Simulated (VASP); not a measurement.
# Cs2BeSe2 (P6/mmm) in VASP: a series of runs, part 2 of 2

VASP 6.6.1. Earlier steps stand in the parts before.

## 6. Relaxation of cell and atoms, PBE

This run uses another cell than the first one, of 39.90 Å³/atom.

The input, INCAR:

```
SYSTEM = Cs2BeSe2
PREC = Accurate
ENCUT = 600
EDIFF = 1E-6
ISMEAR = 0
SIGMA = 0.1
LREAL = .FALSE.
LASPH = .TRUE.
NELM = 100
ALGO = Normal
ISIF = 3
LWAVE = .FALSE.
LCHARG = .FALSE.
GGA = PE
IBRION = 2
NSW = 90
EDIFFG = -0.04
```

The input, KPOINTS:

```
regular mesh
0
G
  3 3 4
  0 0 0
```

The input, POSCAR:

```
Cs2BeSe2
1.0
    6.5362052400      0.0000000000      0.0000000000
   -3.2681026200      5.6605197800      0.0000000000
    0.0000000000      0.0000000000      5.3918905900
Cs Be Se
2 1 2
Direct
    0.3333333300      0.6666666700      0.0000000000
    0.6666666700      0.3333333300      0.0000000000
    0.0000000000      0.0000000000      0.5000000000
    0.3333333300      0.6666666700      0.5000000000
    0.6666666700      0.3333333300      0.5000000000
```

Potentials or basis: VASP PAW PBE potentials, release 64 (Cs_sv, Be, Se).

Run with:

```sh
cat potpaw_PBE.64/Cs_sv/POTCAR potpaw_PBE.64/Be/POTCAR potpaw_PBE.64/Se/POTCAR > POTCAR
mpirun -np 1 vasp_std > vasp.out
```

OUTCAR:

```text
SYSTEM = Cs2BeSe2
   PREC = Accurate
   ENCUT = 600
   EDIFF = 1E-6
   ISMEAR = 0
   LREAL = .FALSE.
   LASPH = .TRUE.
   NELM = 100
   ISIF = 3
   GGA = PE
   IBRION = 2
   NSW = 90
   EDIFFG = -0.04

 ion  position               nearest neighbor table
   1  0.333  0.667  0.000-   4 2.70   4 2.70
   2  0.667  0.333  0.000-   5 2.70   5 2.70
   3  0.000  0.000  0.500-
   4  0.333  0.667  0.500-   1 2.70   1 2.70
   5  0.667  0.333  0.500-   2 2.70   2 2.70

  LATTYP: Found a hexagonal cell.
 ALAT       =     6.5362052400
 C/A-ratio  =     0.8249267567

  Lattice vectors:

 A1 = (   6.5362052400,   0.0000000000,   0.0000000000)
 A2 = (  -3.2681026200,   5.6605197800,   0.0000000000)
 A3 = (   0.0000000000,   0.0000000000,   5.3918905900)

Analysis of symmetry for initial positions (statically):
=====================================================================
 Subroutine PRICEL returns:
 Original cell was already a primitive cell.

 Routine SETGRP: Setting up the symmetry group for a
 hexagonal supercell.

 Subroutine GETGRP returns: Found 24 space group operations
 (whereof 24 operations were pure point group operations)
 out of a pool of 24 trial point group operations.

The static configuration has the point symmetry D_6h.

Analysis of symmetry for dynamics (positions and initial velocities):
=====================================================================
 Subroutine PRICEL returns:
 Original cell was already a primitive cell.

 Routine SETGRP: Setting up the symmetry group for a
 hexagonal supercell.

 Subroutine GETGRP returns: Found 24 space group operations
 (whereof 24 operations were pure point group operations)
 out of a pool of 24 trial point group operations.

The dynamic configuration has the point symmetry D_6h.

 Subroutine INISYM returns: Found 24 space group operations
 (whereof 24 operations are pure point group operations),
 and found     1 'primitive' translations

[... 105 lines left out ...]
  volume/ion in A,a.u.               =      39.90       269.25
  Fermi-wavevector in a.u.,A,eV,Ry     =   0.889509  1.680929 10.765293  0.791227
  Thomas-Fermi vector in A             =   2.011079
   LORBIT       =      0    0 simple, 1 ext, 2 COOP (PROOUT), +10 PAW based schemes
   GGA     = PE    functional components
   LHFCALC =     F    Hartree Fock is set to
   AEXX    =    0.0000 exact exchange contribution
   IVDW    =     0    specifies the selected vdW correction
   LEPSILON=     F    determine dielectric tensor
   LRPA    =     F    only Hartree local field effects (RPA)
 conjugate gradient relaxation of ions
 non-spin polarized calculation
 Gauss-broadening in eV      SIGMA  =   0.10
  energy-cutoff  :      600.00
  volume of cell :      199.49
 maximum number of plane-waves:      6670
 NGX is ok and might be reduce to    54

--------------------------------------- Ionic step        1  -------------------------------------------

 number of electron      32.0000000 magnetization

 Free energy of the ion-electron system (eV)
  ---------------------------------------------------
  ext. energy  EPLUGINS =         0.00000000
  ---------------------------------------------------
  free energy    TOTEN  =        -7.03981325 eV

  energy without entropy =       -6.98657327  energy(sigma->0) =       -7.01319326

------------------------ aborting loop because EDIFF is reached ----------------------------------------

  FORCE on cell =-STRESS in cart. coord.  units (eV):
  Direction    XX          YY          ZZ          XY          YZ          ZX
  --------------------------------------------------------------------------------------
  -------------------------------------------------------------------------------------
  Total        0.8674171      0.8674171     27.9909473      0.0000000      0.0000000      0.0000000
  in kB        6.9665134      6.9665134    224.8045594      0.0000000      0.0000000      0.0000000
  external PRESSURE =      79.5791954 kB  Pullay stress =       0.0000000 kB
[... 98 lines left out ...]
  FREE ENERGIE OF THE ION-ELECTRON SYSTEM (eV)
  ---------------------------------------------------
  free  energy   TOTEN  =        -9.5382399231 eV

  energy  without entropy=       -9.5084970377  energy(sigma->0) =       -9.52336848

[... ionic steps 4 to 10 ...]

--------------------------------------- Ionic step       11  -------------------------------------------

 number of electron      32.0000002 magnetization

------------------------ aborting loop because EDIFF is reached ----------------------------------------
[... 73 lines left out ...]
--------------------------------------- Ionic step       13  -------------------------------------------

 number of electron      31.9999995 magnetization

 Free energy of the ion-electron system (eV)
  ---------------------------------------------------
  ext. energy  EPLUGINS =         0.00000000
  ---------------------------------------------------
  free energy    TOTEN  =        -9.90231875 eV

  energy without entropy =       -9.86968982  energy(sigma->0) =       -9.88600429

 E-fermi :   2.0376     XC(G=0):  -7.7645

 val. band max:        2.0240543826   @ k =   0.3333  -0.0000   0.0000
 cond. band min:       2.2460994073   @ k =   0.3333  -0.0000   0.5000
 fundamental gap:      0.2220450247
 Fermi energy:         2.0375971252

 k-point     1 :       0.0000    0.0000    0.0000
  band No.  band energies     occupation
      1     -21.8223      2.00000
      2     -21.0451      2.00000
      3     -10.3957      2.00000
      4      -9.4909      2.00000
      5      -9.4909      2.00000
      6      -9.1953      2.00000
[... 228 lines left out ...]
  FREE ENERGIE OF THE ION-ELECTRON SYSTEM (eV)
  ---------------------------------------------------
  free  energy   TOTEN  =        -9.9023187498 eV

  energy  without entropy=       -9.8696898228  energy(sigma->0) =       -9.88600429

 reached required accuracy - stopping structural energy minimisation
```

OSZICAR:

```text
N       E                     dE             d eps       ncg     rms          rms(c)
DAV:   1     0.242405151292E+03    0.24241E+03   -0.13438E+04   360   0.145E+03
DAV:   2     0.209806567477E+02   -0.22142E+03   -0.21229E+03   500   0.229E+02
DAV:   3    -0.878639690918E+01   -0.29767E+02   -0.28586E+02   440   0.940E+01
[... 148 lines left out ...]
DAV:   5    -0.990231659636E+01    0.67063E-07   -0.51271E-04   432   0.123E-01    0.282E-02
DAV:   6    -0.990231307367E+01    0.35227E-05   -0.52314E-05   428   0.414E-02    0.106E-02
DAV:   7    -0.990231632513E+01   -0.32515E-05   -0.10096E-05   448   0.128E-02    0.510E-03
DAV:   8    -0.990231882854E+01   -0.25034E-05   -0.24915E-06   308   0.850E-03    0.114E-03
DAV:   9    -0.990231874985E+01    0.78692E-07   -0.19664E-07   216   0.276E-03
  13 F= -.99023187E+01 E0= -.98860043E+01  d E =-.104641E-01
```

CONTCAR:

```text
Cs2BeSe2
   1.00000000000000
     5.7965522613743472    0.0000000000000000    0.0000000000000000
    -2.8982761306871736    5.0199615112898535    0.0000000000000000
     0.0000000000000000   -0.0000000000000000    6.6734300155035617
  Cs              Be              Se
     2     1     2
Direct
     0.3333333300000021    0.6666666699999979    0.0000000000000000
     0.6666666699999979    0.3333333300000021    1.0000000000000000
     0.0000000000000000    0.0000000000000000    0.5000000000000000
     0.3333333300000021    0.6666666699999979    0.5000000000000000
     0.6666666699999979    0.3333333300000021    0.5000000000000000

  0.00000000E+00  0.00000000E+00  0.00000000E+00
  0.00000000E+00  0.00000000E+00  0.00000000E+00
  0.00000000E+00  0.00000000E+00  0.00000000E+00
  0.00000000E+00  0.00000000E+00  0.00000000E+00
  0.00000000E+00  0.00000000E+00  0.00000000E+00
```

Wall time 9.9 min (1 thread of Intel Xeon Platinum 8259CL at 2.50GHz (Skylake/Cascade Lake), shared host); peak memory 0.42 GiB.

What came out:

| Property | Result |
| --- | --- |
| Free energy | -9.9023 eV |
| Relaxed volume | 38.84 Å³/atom |
| Relaxed cell | a = 5.797 Å, b = 5.797 Å, c = 6.673 Å, α = 90.00°, β = 90.00°, γ = 120.00° |
| Space group after relaxing (to 0.1 Å) | P6/mmm (No. 191) |
| Energy gained by relaxing | 572.5 meV/atom |
| Ionic steps | 13 |
| Pressure after relaxing | 0.1 GPa |
| Band gap on the k mesh | zero (bands 16 and 17 overlap by 1.13 eV) |

The path:
| step | energy change (eV) | largest force (eV/Å) | pressure (GPa) | volume (Å³) |
| --- | --- | --- | --- | --- |
| 1 | 0.0000 | 0.0000 | 7.96 | 199.49 |
| 2 | -2.4846 | 0.0000 | -1.37 | 257.63 |
| 3 | -2.4984 | 0.0000 | -0.40 | 246.16 |
| 4 | -2.5192 | 0.0000 | -0.91 | 251.49 |
| 5 | -2.5192 | 0.0000 | -0.82 | 250.43 |
| 6 | -2.6021 | 0.0000 | -0.94 | 241.54 |
| 7 | -2.7868 | 0.0000 | -1.08 | 215.55 |
| 8 | -2.3001 | 0.0000 | 3.09 | 167.02 |
| 9 | -2.8199 | 0.0000 | -0.98 | 208.42 |
| 10 | -2.8317 | 0.0000 | -0.68 | 199.33 |
| 11 | -2.8099 | 0.0000 | 1.35 | 180.97 |
| 12 | -2.8520 | 0.0000 | 0.06 | 191.51 |
| 13 | -2.8625 | 0.0000 | 0.06 | 194.19 |

Final structure:
```
Cs Be Se
1.0
     5.79655    0.00000    0.00000
    -2.89828    5.01996    0.00000
     0.00000    0.00000    6.67343
Cs Be Se
2 1 2
Direct
  0.33333 0.66667 0.00000
  0.66667 0.33333 0.00000
  0.00000 0.00000 0.50000
  0.33333 0.66667 0.50000
  0.66667 0.33333 0.50000
```

Caveat: the k points lie up to 0.42 Å⁻¹ apart in the final cell, too coarse for converged energies and pressures of a metal; a cell axis changed by over 15 % at a fixed basis, so the end point is rough; spin-orbit coupling is left out, which moves the levels of the heavy elements.

## 7. Summary

| task | cell | k mesh | cutoff (eV) | gap on the mesh (eV) | pressure (GPa) | relaxed volume (Å³/atom) |
| --- | --- | --- | --- | --- | --- | --- |
| single point | a = 5.729, b = 5.729, c = 6.702 Å, angles 90.0, 90.0, 120.0°, 5 atoms | 9 × 9 × 6 | 520 | none | 0.1 | - |
| relaxation of cell and atoms | relaxed from a = 5.800, b = 5.800, c = 6.649 Å, angles 90.0, 90.0, 120.0°, 5 atoms | 9 × 9 × 6 | 600 | none | 0.0 | 38.24 |
| single point | a = 6.536, b = 6.536, c = 5.392 Å, angles 90.0, 90.0, 120.0°, 5 atoms | 3 × 3 × 4 | 520 | none | 8.0 | - |
| single point | a = 5.800, b = 5.800, c = 6.649 Å, angles 90.0, 90.0, 120.0°, 5 atoms | 3 × 3 × 4 | 520 | none | 0.2 | - |
| relaxation of cell and atoms | relaxed from a = 6.536, b = 6.536, c = 5.392 Å, angles 90.0, 90.0, 120.0°, 5 atoms | 3 × 3 × 4 | 600 | none | 0.1 | 38.84 |

Alike in all rows: level PBE; potentials or basis VASP PAW PBE potentials, release 64 (Cs_sv, Be, Se); no spin polarisation; smearing gaussian 0.1 eV.

Caveats: some runs use coarse meshes; spin-orbit coupling is left out, which moves the levels of the heavy elements; a cell axis changed by over 15 % at a fixed basis, so the end point is rough (at least some runs).

Total energies depend on the potentials used, so only differences within one code and one set of settings carry meaning.

The gap in the log of VASP goes by the Fermi energy; the results here count the filled bands.